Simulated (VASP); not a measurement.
SnTe:

```
Sn Te
1.0
     0.22682    3.24679    3.24679
     3.24679    0.22682    3.24679
     3.24679    3.24679    0.22682
Sn Te
1 1
Direct
  0.00000 0.00000 0.00000
  0.50000 0.50000 0.50000
```

This cell differs from its parent crystal: epitaxial 111 strain -5.3%.

Base run:

| Quantity | Value |
| --- | --- |
| Program | VASP 6.6.1 |
| Functional | PBE |
| Potentials or basis | VASP PAW PBE potentials, release 64 (Sn_d, Te) |
| Cutoff | 500 eV |
| k mesh | 8 × 8 × 8 |
| Occupations | fermi-dirac, width 0.02 eV |
| Spin | no spin polarisation |

Its results: band gap on the k mesh zero (bands 10 and 11 overlap by 0.70 eV); pressure 2.9 GPa.

Task: The run is repeated on the same cell with these changes: functional from PBE to r2SCAN; cutoff from 500 eV to 550 eV. What comes out?

Result: Band gap on the k mesh zero (bands 10 and 11 overlap by 0.91 eV); pressure 2.2 GPa.

Caveats: spin-orbit coupling is left out, which moves the levels of the heavy elements; semilocal functionals underestimate gaps, and a narrow one can read as zero (at least some runs); the PAW data sets were made with another functional, which shifts forces and pressure a little (at least some runs).

Wall times with 2 atoms in the input: PBE single point, 71 s on one MPI rank of Intel Xeon 8481C; r2SCAN single point, 3.5 min on one MPI rank of Intel Xeon (Emerald Rapids). Launch command: `mpirun -np 1 vasp_std > vasp.out`. Each time covers all that its run computed. The hosts were shared with other jobs.
